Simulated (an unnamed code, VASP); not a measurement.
## Re: VASP beside the unnamed code

Contents of POSCAR:

```
Re
1.0
    0.0000000000      1.9651250000      1.9750000000
    1.9750000000      0.0000000000      1.9750000000
    1.9750000000      1.9651250000      0.0000000000
Re
1
Direct
    0.0000000000      0.0000000000      0.0000000000
```

File INCAR.step1:

```
PREC     = Accurate       # precision mode
ENCUT    = 520            # plane-wave cutoff, eV
ISMEAR   = 0              # smearing method
SIGMA    = 0.15           # smearing width, eV
LREAL    = False          # projectors in reciprocal space
LASPH    = True           # aspherical terms in the spheres
NELM     = 100            # most SCF steps
NBANDS   = 10             # bands
GGA      = PE             # functional
ALGO     = Normal         # electronic algorithm
EDIFF    = 1E-4           # SCF threshold, eV
LWAVE    = True           # write WAVECAR
LCHARG   = False          # write CHGCAR
```

INCAR.step2

```
PREC     = Accurate       # precision mode
ENCUT    = 520            # plane-wave cutoff, eV
EDIFF    = 1E-7           # SCF threshold, eV
ISMEAR   = 0              # smearing method
SIGMA    = 0.15           # smearing width, eV
LREAL    = False          # projectors in reciprocal space
LASPH    = True           # aspherical terms in the spheres
NELM     = 100            # most SCF steps
ALGO     = Normal         # electronic algorithm
ISIF     = 2              # what is computed and relaxed
LWAVE    = False          # write WAVECAR
LCHARG   = True           # write CHGCAR
METAGGA  = R2SCAN         # meta-GGA
LMIXTAU  = True         
LELF     = True           # ELF
LVHAR    = True         
NBANDS   = 10             # bands
ISTART   = 1
```

KPOINTS

```
Automatic mesh
0
Gamma
  20 20 20
```

Input for the unnamed code:

```yaml
crystal:
  lattice:
    - [0.0, 1.965125, 1.975]
    - [1.975, 0.0, 1.975]
    - [1.975, 1.965125, 0.0]
  atoms:
    - { symbol: Re, position: [0.0, 0.0, 0.0] }
basis:
  ecutwfc: 500
kpoints:
  mp_grid: { grid: [20, 20, 20] }
hamiltonian:
  xc: r2scan
scf:
  occupations: { method: gaussian, width: 0.15 }
output:
  forces: true
  stress: true
  eigenvalues: true
```

Change from the starting cell: strain -0.0050 x Voigt [0, 1, 0, 0, 0, 0], atoms carried along.

Alike in both runs: task single point; functional r2SCAN; k mesh 20 × 20 × 20; occupations gaussian, width 0.15 eV; no spin polarisation.

|  | VASP | unnamed code |
| --- | --- | --- |
| version | VASP 6.6.1 | unnamed code |
| potentials or method | VASP PAW PBE potentials, release 64 (Re) | scalar-relativistic, plane waves, PAW |
| plane-wave cutoff (eV) | 520 | 500 |
| valence electrons in the cell | 7 | 15 |

The unnamed code gave:

| Quantity | Value |
| --- | --- |
| gap on the k mesh at the Fermi level (eV) | none |
| pressure (GPa) | -13.8 |
| traceless stress, the component that is largest in VASP (GPa) | 0.90 |

Problem. What did VASP give for the same quantities?

Solution. gap on the k mesh at the Fermi level (eV): none; pressure (GPa): -14.0; traceless stress, the component that is largest in VASP (GPa): 0.89.

VASP's potentials were made for PBE, not for r2SCAN. A gap of «none» marks a metal or a gap that the smearing closes. VASP's potentials hold 7 valence electrons a cell and the unnamed code's 15, so a difference there can come from the potentials and not from the codes.

Spin-orbit coupling is off throughout.

Cost of the runs:

|  | VASP | unnamed code |
| --- | --- | --- |
| wall time | not given | 8.9 s |
| run on | 1 core | 1 thread |
| processor | Intel Xeon 6975P-C (Granite Rapids) | virtual AMD Turin (Zen 5) |
| launch command | `mpirun -np 1 vasp_std > vasp.out` | `dft run input.yaml --threads 1 --pin off --max-ram 2560MiB --backend cpu --events-out ev --progress --plain --runs-dir out` |

Each run was timed once on a host shared with other jobs, which can slow it. A run may also have computed things that aren't shown. The unnamed code was a development build.
